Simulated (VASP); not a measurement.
# MgS (F-43m) in VASP: a series of runs

Aim: see how the results for MgS move with the level of theory and the settings. Levels: PBEsol-based screened hybrid with 25 % exact exchange, PBE0, PBEsol-based global hybrid with 25 % exact exchange. Tasks: single point.

All numbers are computed with VASP 6.6.1; they aren't measurements. Logs are shortened: lines on timing, memory, paths and dates and some standing lists are left out, and cuts for length are marked.

## Step 1: The cell of the first run

The structure is cubic, space group F-43m (No. 216). Conventional cell: a = 5.634 Å, b = 5.634 Å, c = 5.634 Å, α = 90.00°, β = 90.00°, γ = 90.00°. Within 3.2 Å of S (site symmetry -43m) lie 4 Mg at 2.44 Å. Within 3.2 Å of Mg (site symmetry -43m) lie 4 S at 2.44 Å.

## Step 2: Single point, PBEsol-based screened hybrid with 25 % exact exchange

Input file POSCAR:

```
MgS
1.0
    0.0000000000      2.8171692473      2.8171692473
    2.8171692473      0.0000000000      2.8171692473
    2.8171692473      2.8171692473      0.0000000000
S Mg
1 1
Direct
    0.2500000000      0.2500000000      0.2500000000
    0.0000000000      0.0000000000      0.0000000000
```

Input file INCAR.step1:

```
PREC = Accurate
ENCUT = 520
EDIFF = 1E-5
ISMEAR = -1
SIGMA = 0.05
LREAL = F
LASPH = T
NELM = 60
ALGO = Normal
ISIF = 2
LWAVE = T
LCHARG = F
NBANDS = 11
GGA = PE
```

Input file INCAR.step2:

```
PREC = Accurate
ENCUT = 520
EDIFF = 1E-6
ISMEAR = -1
SIGMA = 0.05
LREAL = F
LASPH = T
NELM = 60
ALGO = Normal
ISIF = 2
LWAVE = F
LCHARG = F
GGA = PS
LHFCALC = T
AEXX = 0.25
HFSCREEN = 0.207
PRECFOCK = Normal
NBANDS = 11
ISTART = 1
```

Input file KPOINTS:

```
Automatic mesh
0
Gamma
  4 4 4
```

Potentials or basis: VASP PAW PBE potentials, release 64 (S, Mg).

The run is started by

```bash
$ cat potpaw_PBE.64/S/POTCAR potpaw_PBE.64/Mg/POTCAR > POTCAR
$ cp INCAR.step1 INCAR
$ mpirun -np 1 vasp_std > vasp.out
$ cp INCAR.step2 INCAR
$ mpirun -np 1 vasp_std > vasp.out
```

OUTCAR:

```text
PREC = Accurate
   ENCUT = 520
   EDIFF = 1E-6
   ISMEAR = -1
   LREAL = F
   LASPH = T
   NELM = 60
   ISIF = 2
   GGA = PS
   LHFCALC = T
   AEXX = 0.25
   HFSCREEN = 0.207
   PRECFOCK = Normal
   ISTART = 1

 ion  position               nearest neighbor table
   1  0.250  0.250  0.250-   2 2.44   2 2.44   2 2.44   2 2.44
   2  0.000  0.000  0.000-   1 2.44   1 2.44   1 2.44   1 2.44

  LATTYP: Found a face centered cubic cell.
 ALAT       =     5.6343384946

  Lattice vectors:

 A1 = (   0.0000000000,   2.8171692473,   2.8171692473)
 A2 = (   2.8171692473,   0.0000000000,   2.8171692473)
 A3 = (   2.8171692473,   2.8171692473,   0.0000000000)

Analysis of symmetry for initial positions (statically):
=====================================================================
 Subroutine PRICEL returns:
 Original cell was already a primitive cell.

 Routine SETGRP: Setting up the symmetry group for a
 face centered cubic supercell.

 Subroutine GETGRP returns: Found 24 space group operations
 (whereof 24 operations were pure point group operations)
 out of a pool of 48 trial point group operations.

The static configuration has the point symmetry T_d .

Analysis of symmetry for dynamics (positions and initial velocities):
=====================================================================
 Subroutine PRICEL returns:
 Original cell was already a primitive cell.

 Routine SETGRP: Setting up the symmetry group for a
 face centered cubic supercell.

 Subroutine GETGRP returns: Found 24 space group operations
 (whereof 24 operations were pure point group operations)
 out of a pool of 48 trial point group operations.

The dynamic configuration has the point symmetry T_d .

 Subroutine INISYM returns: Found 24 space group operations
 (whereof 24 operations are pure point group operations),
 and found     1 'primitive' translations

----------------------------------------------------------------------------------------

                                     Primitive cell

  volume of cell :      44.7166

  direct lattice vectors                    reciprocal lattice vectors
     0.000000000  2.817169247  2.817169247    -0.177483124  0.177483124  0.177483124
     2.817169247  0.000000000  2.817169247     0.177483124 -0.177483124  0.177483124
     2.817169247  2.817169247  0.000000000     0.177483124  0.177483124 -0.177483124

  length of vectors
     3.984078957  3.984078957  3.984078957     0.307409789  0.307409789  0.307409789

  position of ions in fractional coordinates (direct lattice)
     0.250000000  0.250000000  0.250000000
     0.000000000  0.000000000  0.000000000

  ion indices of the primitive-cell ions
   primitive index   ion index
                 1           1
                 2           2

----------------------------------------------------------------------------------------

 KPOINTS: Automatic mesh

Automatic generation of k-mesh.
 Grid dimensions read from file:
 generate k-points for:    4    4    4

 Generating k-lattice:

  Cartesian coordinates                     Fractional coordinates (reciprocal lattice)
    -0.044370781  0.044370781  0.044370781     0.250000000  0.000000000  0.000000000
     0.044370781 -0.044370781  0.044370781     0.000000000  0.250000000  0.000000000
     0.044370781  0.044370781 -0.044370781     0.000000000  0.000000000  0.250000000

  Length of vectors
     0.076852447  0.076852447  0.076852447

  Shift w.r.t. Gamma in fractional coordinates (k-lattice)
     0.000000000  0.000000000  0.000000000

 Subroutine IBZKPT returns following result:
 ===========================================

 Found      8 irreducible k-points:

 Following reciprocal coordinates:
            Coordinates               Weight
  0.000000  0.000000  0.000000      1.000000
  0.250000  0.000000  0.000000      8.000000
  0.500000  0.000000  0.000000      4.000000
  0.250000  0.250000  0.000000      6.000000
  0.500000  0.250000  0.000000     24.000000
 -0.250000  0.250000  0.000000     12.000000
  0.500000  0.500000  0.000000      3.000000
 -0.250000  0.500000  0.250000      6.000000
   k-points           NKPTS =      8   k-points in BZ     NKDIM =     64   number of bands    NBANDS=     11
   number of dos      NEDOS =    301   number of ions     NIONS =      2
   total plane-waves  NPLWV =  27000
   dimension x,y,z NGX =    30 NGY =   30 NGZ =   30
   dimension x,y,z NGXF=    60 NGYF=   60 NGZF=   60
   ions per type =               1   1
   NGX,Y,Z   is equivalent  to a cutoff of  12.52, 12.52, 12.52 a.u.
   NGXF,Y,Z  is equivalent  to a cutoff of  25.04, 25.04, 25.04 a.u.
 SYSTEM =  unknown system
   PREC   = accura    normal or accurate (medium, high low for compatibility)
   ISTART =      1    job   : 0-new  1-cont  2-samecut
   ICHARG =      0    charge: 1-file 2-atom 10-const
   ISPIN  =      1    spin polarized calculation?
   LNONCOLLINEAR =      F non collinear calculations
   LSORBIT =      F    spin-orbit coupling
   LASPH  =      T    aspherical Exc in radial PAW
   ENCUT  =  520.0 eV  38.22 Ry    6.18 a.u.   7.41  7.41  7.41*2*pi/ulx,y,z
   NELM   =     60;   NELMIN=  2; NELMDL=  0     # of ELM steps
   EDIFF  = 0.1E-05   stopping-criterion for ELM
   LREAL  =      F    real-space projection
   EDIFFG = 0.1E-04   stopping-criterion for IOM
   NSW    =      0    number of steps for IOM
   IBRION =     -1    ionic relax: 0-MD 1-quasi-New 2-CG
   NFREE  =      0    steps in history (QN), initial steepest desc. (CG)
   ISIF   =      2    stress and relaxation
   ISYM   =      3    0-nonsym 1-usesym 2-fastsym
   POTIM  = 0.5000    time-step for ionic-motion
   TEBEG  =    0.0;   TEEND  =   0.0 temperature during run
   PSTRESS=    0.0 pullay stress
   NELECT =       8.0000    total number of electrons
   NUPDOWN=      -1.0000    fix difference up-down
   EMIN   =  10.00;   EMAX   =-10.00  energy-range for DOS
   EFERMI =   0.00;   METHOD = LEGACY
   ISMEAR =    -1;   SIGMA  =   0.05  broadening in eV -4-tet -1-fermi 0-gaus
   EFERMI_NEDOS =   21; number of points for ismear=-14 and -15
   IALGO  =     38    algorithm
   IMIX   =      1    mixing-type and parameters
     AMIX     =   0.40;   BMIX     =  1.00
     AMIX_MAG =   1.60;   BMIX_MAG =  1.00
  volume/ion in A,a.u.               =      22.36       150.88
  Fermi-wavevector in a.u.,A,eV,Ry     =   0.922462  1.743201 11.577693  0.850936
  Thomas-Fermi vector in A             =   2.047992
   LORBIT       =      0    0 simple, 1 ext, 2 COOP (PROOUT), +10 PAW based schemes
   GGA     = PS    functional components
   LHFCALC =     T    Hartree Fock is set to
   PRECFOCK=normal    Normal, Fast or Accurate (Low or Medium for compatibility)
   ENCUT4O =  -1.0   cutoff for four orbital integrals eV
   NKREDX  =     1    reduce k-point grid by
   NKREDY  =     1    reduce k-point grid by
   NKREDZ  =     1    reduce k-point grid by
   AEXX    =    0.2500 exact exchange contribution
   HFSCREEN=    0.2070 screening length (either q_TF or 0.3 A-1)
   HFSCREENC=   0.2070 screening length for correlation (either q_TF or 0.3 A-1)
   ENCUTFOCK=  -1.0 apply spherical cutoff to Coloumb kernel
   IVDW    =     0    specifies the selected vdW correction
   LEPSILON=     F    determine dielectric tensor
   LRPA    =     F    only Hartree local field effects (RPA)
 non-spin polarized calculation
  energy-cutoff  :      520.00
  volume of cell :       44.72
 maximum number of plane-waves:      1243
 NGX is ok and might be reduce to    30

 number of electron       8.0000001 magnetization

 Free energy of the ion-electron system (eV)
  ---------------------------------------------------
  ext. energy  EPLUGINS =         0.00000000
  ---------------------------------------------------
  free energy    TOTEN  =       -10.15791465 eV

  energy without entropy =      -10.15791465  energy(sigma->0) =      -10.15791465

 E-fermi :   1.5224     XC(G=0):  -7.1978

 val. band max:        0.3819179703   @ k =   0.0000   0.0000   0.0000
 cond. band min:       4.8372827274   @ k =   0.0000   0.0000   0.0000
 fundamental gap:      4.4553647571
 Fermi energy:         1.5223576366

 k-point     1 :       0.0000    0.0000    0.0000
  band No.  band energies     occupation
      1     -12.0981      2.00000
      2       0.3819      2.00000
      3       0.3819      2.00000
      4       0.3819      2.00000
      5       4.8373      0.00000
      6       9.5460      0.00000
      7       9.5460      0.00000
      8       9.5460      0.00000
      9      12.5802      0.00000
     10      12.5802      0.00000
     11      15.4010      0.00000

 k-point     2 :       0.2500    0.0000    0.0000
  band No.  band energies     occupation
      1     -11.7383      2.00000
      2      -1.6512      2.00000
      3       0.1884      2.00000
      4       0.1884      2.00000
      5       6.4218      0.00000
      6       9.3857      0.00000
      7       9.7527      0.00000
      8       9.7527      0.00000
      9      12.1193      0.00000
     10      12.1193      0.00000
     11      13.8105      0.00000

 k-point     3 :       0.5000    0.0000    0.0000
  band No.  band energies     occupation
      1     -11.3129      2.00000
      2      -3.1108      2.00000
      3       0.0153      2.00000
      4       0.0153      2.00000
      5       6.5621      0.00000
      6       9.1569      0.00000
      7       9.1569      0.00000
      8      10.1595      0.00000
      9      14.6077      0.00000
     10      15.1232      0.00000
     11      15.1232      0.00000

 k-point     4 :       0.2500    0.2500    0.0000
  band No.  band energies     occupation
      1     -11.6199      2.00000
      2      -1.5178      2.00000
      3      -0.2546      2.00000
      4      -0.2546      2.00000
      5       6.5328      0.00000
      6       8.0353      0.00000
      7       9.9943      0.00000
      8      11.2017      0.00000
      9      11.2017      0.00000
     10      13.6873      0.00000
     11      17.2984      0.00000

 k-point     5 :       0.5000    0.2500    0.0000
  band No.  band energies     occupation
      1     -11.1938      2.00000
      2      -2.5578      2.00000
      3      -1.0785      2.00000
      4      -0.4154      2.00000
      5       6.5396      0.00000
      6       8.5192      0.00000
      7      10.1821      0.00000
      8      10.9611      0.00000
      9      13.4318      0.00000
     10      15.3171      0.00000
     11      16.6281      0.00000

 k-point     6 :      -0.2500    0.2500    0.0000
  band No.  band energies     occupation
      1     -11.3347      2.00000
      2      -2.2980      2.00000
      3      -1.1700      2.00000
      4      -0.0046      2.00000
      5       7.8419      0.00000
      6       8.3398      0.00000
      7       9.5915      0.00000
      8      10.3201      0.00000
      9      11.7062      0.00000
     10      15.1502      0.00000
     11      16.2449      0.00000

 k-point     7 :       0.5000    0.5000    0.0000
  band No.  band energies     occupation
      1     -11.0591      2.00000
      2      -2.7486      2.00000
      3      -0.7797      2.00000
      4      -0.7797      2.00000
      5       5.0888      0.00000
      6       7.0645      0.00000
      7      13.0611      0.00000
      8      14.1508      0.00000
      9      14.1508      0.00000
     10      15.9453      0.00000
     11      15.9461      0.00000

 k-point     8 :      -0.2500    0.5000    0.2500
  band No.  band energies     occupation
      1     -11.0488      2.00000
      2      -2.1512      2.00000
      3      -1.6764      2.00000
      4      -1.0886      2.00000
      5       6.8526      0.00000
      6       9.6775      0.00000
      7       9.6934      0.00000
      8      10.1434      0.00000
      9      14.5627      0.00000
     10      15.6075      0.00000
     11      15.9403      0.00000

------------------------ aborting loop because EDIFF is reached ----------------------------------------

  FORCE on cell =-STRESS in cart. coord.  units (eV):
  Direction    XX          YY          ZZ          XY          YZ          ZX
  --------------------------------------------------------------------------------------
  -------------------------------------------------------------------------------------
  Total       -0.0414927     -0.0414927     -0.0414927      0.0000000     -0.0000000      0.0000000
  in kB       -1.4866662     -1.4866662     -1.4866662      0.0000000     -0.0000000      0.0000000
  external PRESSURE =      -1.4866662 kB  Pullay stress =       0.0000000 kB

 VOLUME and BASIS-vectors are now :
 -----------------------------------------------------------------------------
  energy-cutoff  :      520.00
  volume of cell :       44.72
      direct lattice vectors                 reciprocal lattice vectors
     0.000000000  2.817169247  2.817169247    -0.177483124  0.177483124  0.177483124
     2.817169247  0.000000000  2.817169247     0.177483124 -0.177483124  0.177483124
     2.817169247  2.817169247  0.000000000     0.177483124  0.177483124 -0.177483124

 POSITION                                       TOTAL-FORCE (eV/Angst)
 -----------------------------------------------------------------------------------
      1.40858      1.40858      1.40858         0.000000      0.000000      0.000000
      0.00000      0.00000      0.00000        -0.000000     -0.000000     -0.000000
 -----------------------------------------------------------------------------------
    total drift:                                0.000001     -0.000001     -0.000000

  FREE ENERGIE OF THE ION-ELECTRON SYSTEM (eV)
  ---------------------------------------------------
  free  energy   TOTEN  =       -10.1579146550 eV

  energy  without entropy=      -10.1579146550  energy(sigma->0) =      -10.15791465
```

It took 60 s on 1 thread of Intel Xeon Platinum 8559C (Emerald Rapids), shared host; peak memory 0.27 GiB.

Results:

```yaml
Free_energy: -10.1579 eV
Pressure: -0.1 GPa
Band_gap_on_the_k_mesh: 4.46 eV
```

Caveat: the k points lie up to 0.48 Å⁻¹ apart; the PAW data sets were made with another functional, which shifts forces and pressure a little.

## Step 3: Single point, PBE0

This run uses another cell than the first one, of 22.74 Å³/atom.

Input file POSCAR:

```
MgS
1.0
    0.0000000000      2.8331200468      2.8331200468
    2.8331200468      0.0000000000      2.8331200468
    2.8331200468      2.8331200468      0.0000000000
S Mg
1 1
Direct
    0.2500000000      0.2500000000      0.2500000000
    0.0000000000      0.0000000000      0.0000000000
```

Input file INCAR.step1:

```
PREC = Accurate
ENCUT = 520
EDIFF = 1E-5
ISMEAR = -1
SIGMA = 0.05
LREAL = False
LASPH = True
NELM = 60
ALGO = Normal
ISIF = 2
LWAVE = True
NBANDS = 11
GGA = PE
```

Input file INCAR.step2:

```
PREC = Accurate
ENCUT = 520
EDIFF = 1E-6
ISMEAR = -1
SIGMA = 0.05
LREAL = False
LASPH = True
NELM = 60
ALGO = Normal
ISIF = 2
LWAVE = False
LCHARG = True
GGA = PE
LHFCALC = True
AEXX = 0.25
PRECFOCK = Normal
LELF = True
LVHAR = True
NBANDS = 11
ISTART = 1
```

KPOINTS is that of step 2.

Potentials or basis: VASP PAW PBE potentials, release 64 (S, Mg).

The run is started by

```bash
$ cat potpaw_PBE.64/S/POTCAR potpaw_PBE.64/Mg/POTCAR > POTCAR
$ cp INCAR.step1 INCAR
$ mpirun -np 1 vasp_std > vasp.out
$ cp INCAR.step2 INCAR
$ mpirun -np 1 vasp_std > vasp.out
```

Wall time 55 s (1 thread of Intel Xeon Platinum 8559C (Emerald Rapids), shared host); peak memory 0.17 GiB.

The run converged. Its results:

```yaml
Free_energy: -10.4083 eV
Pressure: -0.3 GPa
Band_gap_on_the_k_mesh: 5.23 eV
```

Levels at points of the mesh, in eV from the valence-band top:
```
           k point  band 1  band 2  band 3  band 4  band 5  band 6  band 7  band 8  band 9
(0.00, 0.00, 0.00)  -12.45    0.00    0.00    0.00    5.23    9.96    9.96    9.96   12.98
(0.50, 0.00, 0.00)  -11.70   -3.42   -0.36   -0.36    6.97    9.60    9.60   10.58   14.98
(0.50, 0.50, 0.00)  -11.45   -3.07   -1.14   -1.14    5.59    7.51   13.39   14.51   14.51
```

Caveat: the k points lie up to 0.48 Å⁻¹ apart; the PAW data sets were made with another functional, which shifts forces and pressure a little.

## Step 4: Single point, PBE0

This run uses another cell than the first one, of 22.72 Å³/atom.

Input file POSCAR:

```
MgS
1.0
    0.0000000000      2.8322270657      2.8322270657
    2.8322270657      0.0000000000      2.8322270657
    2.8322270657      2.8322270657      0.0000000000
S Mg
1 1
Direct
    0.2500000000      0.2500000000      0.2500000000
    0.0000000000      0.0000000000      0.0000000000
```

Input file INCAR.step1:

```
SYSTEM = MgS
ALGO = Normal
EDIFF = 1E-5
ENCUT = 520
GGA = PE
ISIF = 2
ISMEAR = -1
LASPH = .TRUE.
LREAL = .FALSE.
LWAVE = .TRUE.
NBANDS = 11
NELM = 80
PREC = Accurate
SIGMA = 0.05
```

Input file INCAR.step2:

```
SYSTEM = MgS
AEXX = 0.25
ALGO = Normal
EDIFF = 1E-6
ENCUT = 520
GGA = PE
ISIF = 2
ISMEAR = -1
ISTART = 1
LASPH = .TRUE.
LCHARG = .TRUE.
LELF = .TRUE.
LHFCALC = .TRUE.
LREAL = .FALSE.
LVHAR = .TRUE.
LWAVE = .FALSE.
NBANDS = 11
NELM = 80
PREC = Accurate
PRECFOCK = Normal
SIGMA = 0.05
```

Input file KPOINTS:

```
k-points
0
G
  4 4 4
  0 0 0
```

The run is started by

```bash
$ cat potpaw_PBE.64/S/POTCAR potpaw_PBE.64/Mg/POTCAR > POTCAR
$ cp INCAR.step1 INCAR
$ mpirun -np 1 vasp_std > vasp.out
$ cp INCAR.step2 INCAR
$ mpirun -np 1 vasp_std > vasp.out
```

It took 59 s on 1 thread of Intel Xeon Platinum 8559C (Emerald Rapids), shared host; peak memory 0.17 GiB.

It converged, with:

| Item | Value |
| --- | --- |
| Free energy | -10.4084 eV |
| Pressure | -0.3 GPa |
| Band gap on the k mesh | 5.24 eV |

Levels at points of the mesh, in eV from the valence-band top:
| k point | band 1 | band 2 | band 3 | band 4 | band 5 | band 6 | band 7 | band 8 | band 9 |
| --- | --- | --- | --- | --- | --- | --- | --- | --- | --- |
| (0.00, 0.00, 0.00) | -12.45 | 0.00 | 0.00 | 0.00 | 5.24 | 9.96 | 9.96 | 9.96 | 12.99 |
| (0.50, 0.00, 0.00) | -11.70 | -3.42 | -0.36 | -0.36 | 6.98 | 9.60 | 9.60 | 10.58 | 14.99 |
| (0.50, 0.50, 0.00) | -11.46 | -3.08 | -1.14 | -1.14 | 5.59 | 7.51 | 13.40 | 14.52 | 14.52 |

Caveat: the k points lie up to 0.48 Å⁻¹ apart; the PAW data sets were made with another functional, which shifts forces and pressure a little.

(Continued in part 2 of 2.)
